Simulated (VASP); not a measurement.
# Mo (Im-3m) in VASP: single point with PBE

Aim: the single point of Mo with PBE.

Program: VASP 6.6.1. These are calculated values, not measurements. Logs are shortened: lines on timing, memory, paths and dates and some standing lists are left out, and cuts for length are marked.

## 1. The cell of the first run

Symmetry: Im-3m, No. 229, cubic system. Conventional cell: a = 3.163 Å, b = 3.163 Å, c = 3.163 Å, α = 90.00°, β = 90.00°, γ = 90.00°. Mo (site symmetry m-3m) has 14 Mo at 2.74 to 3.16 Å within 3.6 Å.

## 2. Single point, PBE

INCAR reads:

```
SYSTEM = Mo
PREC = Accurate
ENCUT = 500
EDIFF = 1E-6
ISMEAR = -1
SIGMA = 0.1
LREAL = .False.
LASPH = .True.
NELM = 120
ALGO = Normal
ISIF = 2
LWAVE = .False.
LCHARG = .False.
GGA = PE
NBANDS = 13
GGA_COMPAT = .False.
```

KPOINTS reads:

```
regular mesh
0
Gamma
  14 14 14
  0 0 0
```

POSCAR reads:

```
Mo
1.0
   -1.5813596997      1.5813596997      1.5813596997
    1.5813596997     -1.5813596997      1.5813596997
    1.5813596997      1.5813596997     -1.5813596997
Mo
1
Direct
    0.0000000000      0.0000000000      0.0000000000
```

Potentials or basis: VASP PAW PBE potentials, release 64 (Mo_sv).

Run with:

```bash
> cat potpaw_PBE.64/Mo_sv/POTCAR > POTCAR
> mpirun -np 1 vasp_std > vasp.out
```

OUTCAR:

```text
SYSTEM = Mo
   PREC = Accurate
   ENCUT = 500
   EDIFF = 1E-6
   ISMEAR = -1
   LREAL = .False.
   LASPH = .True.
   NELM = 120
   ISIF = 2
   GGA = PE

 ion  position               nearest neighbor table
   1  0.000  0.000  0.000-

  LATTYP: Found a body centered cubic cell.
 ALAT       =     3.1627193994

  Lattice vectors:

 A1 = (  -1.5813596997,   1.5813596997,   1.5813596997)
 A2 = (   1.5813596997,  -1.5813596997,   1.5813596997)
 A3 = (   1.5813596997,   1.5813596997,  -1.5813596997)

Analysis of symmetry for initial positions (statically):
=====================================================================
 Subroutine PRICEL returns:
 Original cell was already a primitive cell.

 Routine SETGRP: Setting up the symmetry group for a
 body centered cubic supercell.

 Subroutine GETGRP returns: Found 48 space group operations
 (whereof 48 operations were pure point group operations)
 out of a pool of 48 trial point group operations.

The static configuration has the point symmetry O_h .

Analysis of symmetry for dynamics (positions and initial velocities):
=====================================================================
 Subroutine PRICEL returns:
 Original cell was already a primitive cell.

 Routine SETGRP: Setting up the symmetry group for a
 body centered cubic supercell.

 Subroutine GETGRP returns: Found 48 space group operations
 (whereof 48 operations were pure point group operations)
 out of a pool of 48 trial point group operations.

The dynamic configuration has the point symmetry O_h .

 Subroutine INISYM returns: Found 48 space group operations
 (whereof 48 operations are pure point group operations),
 and found     1 'primitive' translations

----------------------------------------------------------------------------------------

                                     Primitive cell

  volume of cell :      15.8180

  direct lattice vectors                    reciprocal lattice vectors
    -1.581359700  1.581359700  1.581359700     0.000000000  0.316183598  0.316183598
     1.581359700 -1.581359700  1.581359700     0.316183598  0.000000000  0.316183598
     1.581359700  1.581359700 -1.581359700     0.316183598  0.316183598  0.000000000

  length of vectors
     2.738995345  2.738995345  2.738995345     0.447151133  0.447151133  0.447151133

  position of ions in fractional coordinates (direct lattice)
     0.000000000  0.000000000  0.000000000

  ion indices of the primitive-cell ions
   primitive index   ion index
                 1           1

----------------------------------------------------------------------------------------

 KPOINTS: regular mesh

Automatic generation of k-mesh.
 Grid dimensions read from file:
 generate k-points for:   14   14   14

 Generating k-lattice:

  Cartesian coordinates                     Fractional coordinates (reciprocal lattice)
     0.000000000  0.022584543  0.022584543     0.071428571  0.000000000  0.000000000
     0.022584543  0.000000000  0.022584543     0.000000000  0.071428571  0.000000000
     0.022584543  0.022584543  0.000000000     0.000000000  0.000000000  0.071428571

  Length of vectors
     0.031939367  0.031939367  0.031939367

  Shift w.r.t. Gamma in fractional coordinates (k-lattice)
     0.000000000  0.000000000  0.000000000

 Subroutine IBZKPT returns following result:
 ===========================================

 Found    104 irreducible k-points:

 Following reciprocal coordinates:
            Coordinates               Weight
  0.000000  0.000000  0.000000      1.000000
  0.071429  0.000000  0.000000     12.000000
  0.142857  0.000000  0.000000     12.000000
  0.214286  0.000000  0.000000     12.000000
  0.285714  0.000000  0.000000     12.000000
  0.357143  0.000000  0.000000     12.000000
[... 16 lines left out ...]
  0.285714  0.285714  0.000000     24.000000
  0.357143  0.285714  0.000000     24.000000
 [... further k-points ...]
   k-points           NKPTS =    104   k-points in BZ     NKDIM =    104   number of bands    NBANDS=     13
   number of dos      NEDOS =    301   number of ions     NIONS =      1
   total plane-waves  NPLWV =   8000
   dimension x,y,z NGX =    20 NGY =   20 NGZ =   20
   dimension x,y,z NGXF=    40 NGYF=   40 NGZF=   40
   ions per type =               1
   NGX,Y,Z   is equivalent  to a cutoff of  12.14, 12.14, 12.14 a.u.
   NGXF,Y,Z  is equivalent  to a cutoff of  24.28, 24.28, 24.28 a.u.
 SYSTEM =  Mo
   PREC   = accura    normal or accurate (medium, high low for compatibility)
   ISTART =      0    job   : 0-new  1-cont  2-samecut
   ICHARG =      2    charge: 1-file 2-atom 10-const
   ISPIN  =      1    spin polarized calculation?
   LNONCOLLINEAR =      F non collinear calculations
   LSORBIT =      F    spin-orbit coupling
   LASPH  =      T    aspherical Exc in radial PAW
   ENCUT  =  500.0 eV  36.75 Ry    6.06 a.u.   4.99  4.99  4.99*2*pi/ulx,y,z
   NELM   =    120;   NELMIN=  2; NELMDL= -5     # of ELM steps
   EDIFF  = 0.1E-05   stopping-criterion for ELM
   LREAL  =      F    real-space projection
   EDIFFG = 0.1E-04   stopping-criterion for IOM
   NSW    =      0    number of steps for IOM
   IBRION =     -1    ionic relax: 0-MD 1-quasi-New 2-CG
   NFREE  =      0    steps in history (QN), initial steepest desc. (CG)
   ISIF   =      2    stress and relaxation
   ISYM   =      2    0-nonsym 1-usesym 2-fastsym
   POTIM  = 0.5000    time-step for ionic-motion
   TEBEG  =    0.0;   TEEND  =   0.0 temperature during run
   PSTRESS=    0.0 pullay stress
   NELECT =      14.0000    total number of electrons
   NUPDOWN=      -1.0000    fix difference up-down
   EMIN   =  10.00;   EMAX   =-10.00  energy-range for DOS
   EFERMI =   0.00;   METHOD = LEGACY
   ISMEAR =    -1;   SIGMA  =   0.10  broadening in eV -4-tet -1-fermi 0-gaus
   EFERMI_NEDOS =   21; number of points for ismear=-14 and -15
   IALGO  =     38    algorithm
   IMIX   =      4    mixing-type and parameters
     AMIX     =   0.40;   BMIX     =  1.00
     AMIX_MAG =   1.60;   BMIX_MAG =  1.00
  volume/ion in A,a.u.               =      15.82       106.75
  Fermi-wavevector in a.u.,A,eV,Ry     =   1.571810  2.970291 33.614393  2.470588
  Thomas-Fermi vector in A             =   2.673339
   LORBIT       =      0    0 simple, 1 ext, 2 COOP (PROOUT), +10 PAW based schemes
   GGA     = PE    functional components
   LHFCALC =     F    Hartree Fock is set to
   AEXX    =    0.0000 exact exchange contribution
   IVDW    =     0    specifies the selected vdW correction
   LEPSILON=     F    determine dielectric tensor
   LRPA    =     F    only Hartree local field effects (RPA)
 non-spin polarized calculation
  energy-cutoff  :      500.00
  volume of cell :       15.82
 maximum number of plane-waves:       418
   NGX =  9   NGY =  9   NGZ =  9

 number of electron      14.0000004 magnetization

 Free energy of the ion-electron system (eV)
  ---------------------------------------------------
  ext. energy  EPLUGINS =         0.00000000
  ---------------------------------------------------
  free energy    TOTEN  =       -10.93836610 eV

  energy without entropy =      -10.91009353  energy(sigma->0) =      -10.92422981

 E-fermi :  12.4257     XC(G=0): -13.3252

 val. band max:       12.4229164578   @ k =  -0.2857   0.3571   0.2143
 cond. band min:      12.4307327537   @ k =  -0.2857   0.3571   0.1429
 fundamental gap:      0.0078162959
 Fermi energy:        12.4257217118

 k-point     1 :       0.0000    0.0000    0.0000
  band No.  band energies     occupation
      1     -48.8846      2.00000
      2     -22.1773      2.00000
      3     -22.1773      2.00000
      4     -22.1773      2.00000
      5       5.2071      2.00000
      6      11.0570      2.00000
      7      11.0570      2.00000
      8      11.0570      2.00000
      9      14.0396      0.00000
     10      14.0396      0.00000
     11      27.2179      0.00000
     12      27.2179      0.00000
     13      27.2179      0.00000

 k-point     2 :       0.0714    0.0000    0.0000
  band No.  band energies     occupation
      1     -48.8724      2.00000
      2     -22.2486      2.00000
      3     -22.1993      2.00000
      4     -22.1778      2.00000
      5       5.4293      2.00000
      6      10.9328      2.00000
      7      11.0354      2.00000
      8      11.2651      1.99998
      9      13.8611      0.00000
     10      14.0433      0.00000
     11      27.3801      0.00000
     12      27.5923      0.00000
     13      27.6425      0.00000

 k-point     3 :       0.1429    0.0000    0.0000
  band No.  band energies     occupation
      1     -48.8380      2.00000
      2     -22.4456      2.00000
      3     -22.2607      2.00000
      4     -22.1792      2.00000
      5       6.0405      2.00000
      6      10.6033      2.00000
      7      10.9330      2.00000
      8      11.8754      1.99188
      9      13.5457      0.00003
     10      14.0672      0.00000
     11      27.6845      0.00000
     12      28.5395      0.00000
     13      28.6653      0.00000
[... 305 lines left out ...]
 k-point    23 :       0.2857    0.2857    0.0000
  band No.  band energies     occupation
      1     -48.6104      2.00000
      2     -23.2627      2.00000
      3     -22.9048      2.00000
      4     -22.3385      2.00000
      5       8.5540      2.00000
      6       9.5977      2.00000
      7      10.6546      2.00000
      8      14.0257      0.00000
      9      14.8164      0.00000
     10      20.3513      0.00000
     11      23.1386      0.00000
     12      24.7548      0.00000
     13      29.2027      0.00000

 k-point    24 :       0.3571    0.2857    0.0000
  band No.  band energies     occupation
      1     -48.6024      2.00000
      2     -23.2119      2.00000
      3     -23.0052      2.00000
      4     -22.3455      2.00000
      5       8.5861      2.00000
      6       9.7627      2.00000
      7      10.5001      2.00000
      8      14.2578      0.00000
      9      14.7371      0.00000
     10      21.6559      0.00000
     11      22.4471      0.00000
     12      23.7762      0.00000
     13      29.5151      0.00000

 [... further k-points ...]

------------------------ aborting loop because EDIFF is reached ----------------------------------------

  FORCE on cell =-STRESS in cart. coord.  units (eV):
  Direction    XX          YY          ZZ          XY          YZ          ZX
  --------------------------------------------------------------------------------------
  -------------------------------------------------------------------------------------
  Total        0.0534175      0.0534175      0.0534175      0.0000000     -0.0000000      0.0000000
  in kB        5.4105571      5.4105571      5.4105571      0.0000000     -0.0000000      0.0000000
  external PRESSURE =       5.4105571 kB  Pullay stress =       0.0000000 kB

 VOLUME and BASIS-vectors are now :
 -----------------------------------------------------------------------------
  energy-cutoff  :      500.00
  volume of cell :       15.82
      direct lattice vectors                 reciprocal lattice vectors
    -1.581359700  1.581359700  1.581359700     0.000000000  0.316183598  0.316183598
     1.581359700 -1.581359700  1.581359700     0.316183598  0.000000000  0.316183598
     1.581359700  1.581359700 -1.581359700     0.316183598  0.316183598  0.000000000

 POSITION                                       TOTAL-FORCE (eV/Angst)
 -----------------------------------------------------------------------------------
      0.00000      0.00000      0.00000        -0.000000      0.000000      0.000000
 -----------------------------------------------------------------------------------
    total drift:                                0.000000     -0.000000      0.000000

  FREE ENERGIE OF THE ION-ELECTRON SYSTEM (eV)
  ---------------------------------------------------
  free  energy   TOTEN  =       -10.9383661012 eV

  energy  without entropy=      -10.9100935276  energy(sigma->0) =      -10.92422981
```

Wall time 10 s (1 thread of Intel Xeon 8481C, shared host); peak memory 0.13 GiB.

Results:

```yaml
Free_energy: -10.9384 eV
Pressure: 0.5 GPa
Band_gap_on_the_k_mesh: zero (bands 7 and 8 overlap by 5.25 eV)
```
